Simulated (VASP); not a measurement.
MnHg:

```
Mn Hg
1.0
     6.63000    0.00000    0.00000
     0.00000    3.31500    0.00000
     0.00000    0.00000    3.31500
Mn Hg
2 2
Direct
  0.25000 0.50000 0.50000
  0.75000 0.50000 0.50000
  0.00000 0.00000 0.00000
  0.50000 0.00000 0.00000
```

Base run:

| Property | Result |
| --- | --- |
| Program | VASP 6.6.1 |
| Functional | r2SCAN |
| Potentials or basis | VASP PAW PBE potentials, release 64 (Mn_pv, Hg) |
| Cutoff | 520 eV |
| k mesh | 5 × 10 × 10 |
| Occupations | fermi-dirac, width 0.05 eV |
| Spin | no spin polarisation |

Its results: band gap on the k mesh zero (bands 25 and 26 overlap by 0.59 eV); pressure -18.0 GPa.

Problem. The run is repeated on the same cell with these changes: functional from r2SCAN to PBE. What comes out?

Solution. Band gap on the k mesh zero (bands 25 and 26 overlap by 0.67 eV); pressure -14.4 GPa.

Caveats: the cell stands under tension; spin-orbit coupling is left out, which moves the levels of the heavy elements; the run has no spin polarisation; the PAW data sets were made with another functional, which shifts forces and pressure a little (at least some runs).

Wall times with 4 atoms in the input: PBE single point, 66 s; r2SCAN single point, 4.2 min. They ran on one MPI rank of Intel Xeon 6975P-C (Granite Rapids). Launch command: `mpirun -np 1 vasp_std > vasp.out`. Each time covers all that its run computed. The hosts were shared, so the times are rough.
